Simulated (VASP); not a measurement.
# MgSe in VASP: single point with PBE

Aim: the single point of MgSe with PBE.

All numbers are computed with VASP 6.6.1; they aren't measurements. Logs are shortened: lines on timing, memory, paths and dates and some standing lists are left out, and cuts for length are marked.

## Step 1: The cell of the first run

The cell holds a slab with vacuum, 10 atoms: a = 3.895 Å, b = 5.508 Å, c = 21.790 Å, α = 90.00°, β = 90.00°, γ = 90.00°.

## Step 2: Single point, PBE

Contents of INCAR:

```
SYSTEM = MgSe
  PREC = Accurate
  ENCUT = 520
  EDIFF = 1E-6
  ISMEAR = 0
  SIGMA = 0.03
  LREAL = .FALSE.
  LASPH = .TRUE.
  NELM = 120
  ALGO = Normal
  ISIF = 2
  LWAVE = .FALSE.
  LCHARG = .FALSE.
  LDIPOL = .TRUE.
  IDIPOL = 3
  DIPOL = 0.5 0.5 0.500
  GGA = PE
  NBANDS = 31
  GGA_COMPAT = .FALSE.
  NELMDL = -8
```

Contents of KPOINTS:

```
regular mesh
0
G
  8 6 1
  0 0 0
```

Contents of POSCAR:

```
MgSe
1.0
    3.8949184039      0.0000000000      0.0000000000
    0.0000000000      5.5082463704      0.0000000000
    0.0000000000      0.0000000000     21.7898731926
Mg Se
5 5
Direct
    0.0000000000      0.0000000000      0.3332489977
    0.5000000000      0.5000000000      0.4029592624
    0.0000000000      0.0000000000      0.4999994460
    0.5000000000      0.5000000000      0.5970335423
    0.0000000000      0.0000000000      0.6667521016
    0.0000000000      0.5000000000      0.3182323043
    0.5000000000      0.0000000000      0.4113304459
    0.0000000000      0.5000000000      0.5000038299
    0.5000000000      0.0000000000      0.5886702728
    0.0000000000      0.5000000000      0.6817651588
```

Potentials or basis: VASP PAW PBE potentials, release 64 (Mg, Se).

On the command line:

```
> cat potpaw_PBE.64/Mg/POTCAR potpaw_PBE.64/Se/POTCAR > POTCAR
> mpirun -np 1 vasp_std > vasp.out
```

OUTCAR:

```text
SYSTEM = MgSe
   PREC = Accurate
   ENCUT = 520
   EDIFF = 1E-6
   ISMEAR = 0
   LREAL = .FALSE.
   LASPH = .TRUE.
   NELM = 120
   ISIF = 2
   GGA = PE
   NELMDL = -8

 ion  position               nearest neighbor table
   1  0.000  0.000  0.333-   7 2.59   7 2.59   6 2.77   6 2.77   3 3.63
   2  0.500  0.500  0.403-   6 2.68   6 2.68   7 2.76   7 2.76   8 2.87   8 2.87
   3  0.000  0.000  0.500-   7 2.74   7 2.74   9 2.74   9 2.74   8 2.75   8 2.75   1 3.63   5 3.63

   4  0.500  0.500  0.597-  10 2.68  10 2.68   9 2.76   9 2.76   8 2.87   8 2.87
   5  0.000  0.000  0.667-   9 2.59   9 2.59  10 2.77  10 2.77   3 3.63
   6  0.000  0.500  0.318-   2 2.68   2 2.68   1 2.77   1 2.77
   7  0.500  0.000  0.411-   1 2.59   1 2.59   3 2.74   3 2.74   2 2.76   2 2.76
   8  0.000  0.500  0.500-   3 2.75   3 2.75   4 2.87   4 2.87   2 2.87   2 2.87
   9  0.500  0.000  0.589-   5 2.59   5 2.59   3 2.74   3 2.74   4 2.76   4 2.76
  10  0.000  0.500  0.682-   4 2.68   4 2.68   5 2.77   5 2.77

  LATTYP: Found a simple orthorhombic cell.
 ALAT       =     3.8949184039
 B/A-ratio  =     1.4142135468
 C/A-ratio  =     5.5944363740

  Lattice vectors:

 A1 = (   3.8949184039,   0.0000000000,   0.0000000000)
 A2 = (   0.0000000000,   5.5082463704,   0.0000000000)
 A3 = (   0.0000000000,   0.0000000000,  21.7898731926)

Analysis of symmetry for initial positions (statically):
=====================================================================
 Subroutine PRICEL returns:
 Original cell was already a primitive cell.

 Routine SETGRP: Setting up the symmetry group for a
 simple orthorhombic supercell.

 Subroutine GETGRP returns: Found  8 space group operations
 (whereof  8 operations were pure point group operations)
 out of a pool of  8 trial point group operations.

The static configuration has the point symmetry D_2h.

Analysis of symmetry for dynamics (positions and initial velocities):
=====================================================================
 Subroutine PRICEL returns:
 Original cell was already a primitive cell.

 Routine SETGRP: Setting up the symmetry group for a
 simple orthorhombic supercell.

 Subroutine GETGRP returns: Found  8 space group operations
 (whereof  8 operations were pure point group operations)
 out of a pool of  8 trial point group operations.

The dynamic configuration has the point symmetry D_2h.

[... 123 lines left out ...]
   EFERMI =   0.00;   METHOD = LEGACY
   ISMEAR =     0;   SIGMA  =   0.03  broadening in eV -4-tet -1-fermi 0-gaus
   EFERMI_NEDOS =   21; number of points for ismear=-14 and -15
   IALGO  =     38    algorithm
   IMIX   =      4    mixing-type and parameters
     AMIX     =   0.40;   BMIX     =  1.00
     AMIX_MAG =   1.60;   BMIX_MAG =  1.00
  volume/ion in A,a.u.               =      46.75       315.47
  Fermi-wavevector in a.u.,A,eV,Ry     =   0.721394  1.363237  7.080604  0.520410
  Thomas-Fermi vector in A             =   1.811091
   LORBIT       =      0    0 simple, 1 ext, 2 COOP (PROOUT), +10 PAW based schemes
   GGA     = PE    functional components
   LHFCALC =     F    Hartree Fock is set to
   AEXX    =    0.0000 exact exchange contribution
   IVDW    =     0    specifies the selected vdW correction
   LEPSILON=     F    determine dielectric tensor
   LRPA    =     F    only Hartree local field effects (RPA)
 non-spin polarized calculation
 Gauss-broadening in eV      SIGMA  =   0.03
  energy-cutoff  :      520.00
  volume of cell :      467.48
 maximum number of plane-waves:     12632
 NGX is ok and might be reduce to    30
   NGX = 15   NGY = 21   NGZ = 81

 dipolmoment           0.000000      0.000000      0.000000 electrons x Angstroem

 number of electron      40.0000000 magnetization

 dipolmoment           0.000000      0.000000     -0.000025 electrons x Angstroem

 Free energy of the ion-electron system (eV)
  ---------------------------------------------------
  ext. energy  EPLUGINS =         0.00000000
  ---------------------------------------------------
  free energy    TOTEN  =       -35.47648279 eV

  energy without entropy =      -35.47648279  energy(sigma->0) =      -35.47648279

 E-fermi :  -0.9561     XC(G=0):  -4.8755

 val. band max:       -1.1016177655   @ k =   0.0000   0.0000   0.0000
 cond. band min:      -0.3595068770   @ k =   0.0000   0.0000   0.0000
 fundamental gap:      0.7421108885
 Fermi energy:        -0.9561208934

 k-point     1 :       0.0000    0.0000    0.0000
  band No.  band energies     occupation
      1     -14.3607      2.00000
      2     -14.0354      2.00000
      3     -12.8478      2.00000
      4     -12.6144      2.00000
      5     -12.5920      2.00000
      6      -5.4378      2.00000
[... 669 lines left out ...]
     30       4.2264      0.00000
     31       4.4685      0.00000

------------------------ aborting loop because EDIFF is reached ----------------------------------------

 vacuum level on the upper side and lower side of the slab       (xc-potential included)        -0.114        -0.114

  FORCE on cell =-STRESS in cart. coord.  units (eV):
  Direction    XX          YY          ZZ          XY          YZ          ZX
  --------------------------------------------------------------------------------------
  -------------------------------------------------------------------------------------
  Total        3.2099688     -7.8233773     -0.1630561      0.0000000      0.0000000      0.0000000
  in kB       11.0013245    -26.8125695     -0.5588318      0.0000000      0.0000000      0.0000000
  external PRESSURE =      -5.4566923 kB  Pullay stress =       0.0000000 kB

 VOLUME and BASIS-vectors are now :
 -----------------------------------------------------------------------------
  energy-cutoff  :      520.00
  volume of cell :      467.48
      direct lattice vectors                 reciprocal lattice vectors
     3.894918404  0.000000000  0.000000000     0.256744788  0.000000000  0.000000000
     0.000000000  5.508246370  0.000000000     0.000000000  0.181545983  0.000000000
     0.000000000  0.000000000 21.789873193     0.000000000  0.000000000  0.045892878

 POSITION                                       TOTAL-FORCE (eV/Angst)
 -----------------------------------------------------------------------------------
      0.00000      0.00000      7.26145         0.000000      0.000000      0.014856
      1.94746      2.75412      8.78043         0.000000      0.000000      0.003304
      0.00000      0.00000     10.89492         0.000000      0.000000      0.000000
      1.94746      2.75412     13.00929         0.000000      0.000000     -0.003304
      0.00000      0.00000     14.52844        -0.000000      0.000000     -0.014856
      0.00000      2.75412      6.93424         0.000000     -0.000000      0.006367
      1.94746      0.00000      8.96284         0.000000      0.000000     -0.004353
      0.00000      2.75412     10.89502         0.000000      0.000000      0.000000
      1.94746      0.00000     12.82705         0.000000      0.000000      0.004353
      0.00000      2.75412     14.85558        -0.000000      0.000000     -0.006367
 -----------------------------------------------------------------------------------
    total drift:                                0.000000     -0.000000     -0.024135

  FREE ENERGIE OF THE ION-ELECTRON SYSTEM (eV)
  ---------------------------------------------------
  free  energy   TOTEN  =       -35.4764827886 eV

  energy  without entropy=      -35.4764827886  energy(sigma->0) =      -35.47648279

 vacuum level on the upper side and lower side of the slab         3.633         3.633
```

OSZICAR:

```text
N       E                     dE             d eps       ncg     rms          rms(c)
DAV:   1     0.239243202945E+03    0.23924E+03   -0.13013E+04  1240   0.952E+02
DAV:   2    -0.174339245248E+00   -0.23942E+03   -0.22978E+03  1816   0.162E+02
DAV:   3    -0.367305403697E+02   -0.36556E+02   -0.36298E+02  1499   0.662E+01
[... 18 lines left out ...]
DAV:  22    -0.354764615496E+02   -0.20740E-04   -0.97142E-07  1229   0.290E-03    0.122E-03
DAV:  23    -0.354764752071E+02   -0.13658E-04   -0.32877E-07  1161   0.189E-03    0.958E-04
DAV:  24    -0.354764803967E+02   -0.51896E-05   -0.12017E-07  1141   0.970E-04    0.687E-04
DAV:  25    -0.354764824461E+02   -0.20494E-05   -0.96128E-08  1108   0.991E-04    0.289E-04
DAV:  26    -0.354764827886E+02   -0.34255E-06   -0.21426E-08  1081   0.518E-04
   1 F= -.35476483E+02 E0= -.35476483E+02  d E =-.215155E-13
```

It took 10 min on 1 thread of Oxide Virtual Turin-like, shared host; peak memory 0.55 GiB.

Results:

```
Free energy            : -35.4765 eV
Largest force          : 0.015 eV/Å
Band gap on the k mesh : 0.74 eV
```

Forces on the atoms (eV/Å):
```
Mg   0.000  0.000  0.015
Mg   0.000  0.000  0.003
Mg   0.000  0.000  0.000
Mg   0.000  0.000 -0.003
Mg   0.000  0.000 -0.015
Se   0.000  0.000  0.006
Se   0.000  0.000 -0.004
Se   0.000  0.000  0.000
Se   0.000  0.000  0.004
Se   0.000  0.000 -0.006
```

Levels at points of the mesh, in eV from the valence-band top:
| k point | band 18 | band 19 | band 20 | band 21 | band 22 | band 23 |
| --- | --- | --- | --- | --- | --- | --- |
| (0.00, 0.00, 0.00) | -0.34 | -0.02 | 0.00 | 0.74 | 1.64 | 2.31 |
| (0.50, 0.00, 0.00) | -1.74 | -1.19 | -0.57 | 1.19 | 2.03 | 2.40 |
| (0.00, 0.50, 0.00) | -0.67 | -0.16 | -0.09 | 2.48 | 2.57 | 3.54 |
| (0.50, 0.50, 0.00) | -1.30 | -1.01 | -0.49 | 2.74 | 3.59 | 3.97 |

Caveat: semilocal functionals underestimate gaps, and a narrow one can read as zero.
